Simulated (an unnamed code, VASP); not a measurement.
Two plane-wave programs on YbN

The input INCAR:

```
ALGO     = Normal         # electronic algorithm
EDIFF    = 1E-7           # SCF threshold, eV
ENCUT    = 520            # plane-wave cutoff, eV
GGA      = PE             # functional
ISIF     = 2              # what is computed and relaxed
ISMEAR   = 0              # smearing method
ISPIN    = 2              # spin polarisation
LASPH    = True           # aspherical terms in the spheres
LCHARG   = False          # write CHGCAR
LDAU     = True           # DFT+U
LDAUJ    = 0 0          
LDAUL    = 3 -1           # shell
LDAUPRINT= 1            
LDAUTYPE = 2            
LDAUU    = 6 0            # U, eV
LMAXMIX  = 6              # l up to which the mixer works
LORBIT   = 11             # projections on sites
LREAL    = False          # projectors in reciprocal space
LWAVE    = False          # write WAVECAR
MAGMOM   = 1 0            # initial moments
NBANDS   = 26             # bands
NELM     = 150            # most SCF steps
PREC     = Accurate       # precision mode
SIGMA    = 0.05           # smearing width, eV
```

KPOINTS

```
k-points
0
Gamma
  8 8 8
```

POSCAR

```
YbN
1.0
    0.0000000000      2.6353961328      2.6353961328
    2.6353961328      0.0000000000      2.6353961328
    2.6353961328      2.6353961328      0.0000000000
Yb N
1 1
Direct
    0.0000000000      0.0000000000      0.0000000000
    0.2500000000      0.2500000000      0.2500000000
```

Input for the unnamed code:

```yaml
crystal:
  lattice:
    - [0.0, 2.6353961328, 2.6353961328]
    - [2.6353961328, 0.0, 2.6353961328]
    - [2.6353961328, 2.6353961328, 0.0]
  atoms:
    - { symbol: Yb, position: [0.0, 0.0, 0.0], spin: 1.0 }
    - { symbol: "N", position: [0.25, 0.25, 0.25] }
basis:
  ecutwfc: 420
  ecutrho_ratio: 4
kpoints:
  mp_grid: { grid: [8, 8, 8] }
hamiltonian:
  xc: pbe
  hubbard: { sites: [{ species: Yb, l: f, u_eff: 6.0 }] }
scf:
  occupations: { method: gaussian, width: 0.05 }
  lower_state_search: "off"
output:
  forces: true
  stress: true
  eigenvalues: true
  populations: true
  hubbard: { sites: [{ species: Yb, l: f }] }
magnetization:
  spin_polarized: true
checkpoint:
  read: start.run
  write: ck
  compress: false
  write_wavefunctions: false
  write_every: 100000
```

Alike in both runs: task single point; functional PBE; k mesh 8 × 8 × 8; occupations gaussian, width 0.05 eV; collinear spin; Hubbard terms Yb f U = 6.0 eV.

|  | VASP | unnamed code |
| --- | --- | --- |
| version | VASP 6.6.1 | unnamed code |
| potentials or method | VASP PAW PBE potentials, release 64 (Yb, N) | scalar-relativistic, plane waves, PAW |
| plane-wave cutoff (eV) | 520 | 420 |
| valence electrons in the cell | 29 | 29 |

The unnamed code gave:

```
pressure (GPa)                                                : -6.7
traceless stress, the component that is largest in VASP (GPa) : -0.12
net moment per atom (μB)                                      : 0.50
size of the moment on the site where the two differ most (μB) : 0.98
```

**Question.** What did VASP give for the same quantities?

**Answer.** Pressure (GPa): -3.0; traceless stress, the component that is largest in VASP (GPa): 0.00; net moment per atom (μB): 0.50; size of the moment on the site where the two differ most (μB): 0.53.

Site moments also hang on the region over which each program counts them. The programs project onto different local orbitals, so the same U acts differently, and such runs can settle in different states. The unnamed code's warnings: stability check not made.

Spin-orbit coupling is off throughout.

How long it took:

|  | unnamed code | VASP |
| --- | --- | --- |
| wall time | 4.2 s | not given |
| run on | 2 threads | 1 core |
| processor | Arm Neoverse V2 | AMD EPYC 9R45 (Zen 5) |
| launch command | `dft run input.yaml --threads 2 --pin off --max-ram 2662MiB --backend cpu --events-out ev --progress --plain --runs-dir out` | `mpirun -np 1 vasp_std > vasp.out` |

Each time is that of a single run on a shared host, so it is rough. A time includes anything else that the run computed. The unnamed code was a development build.
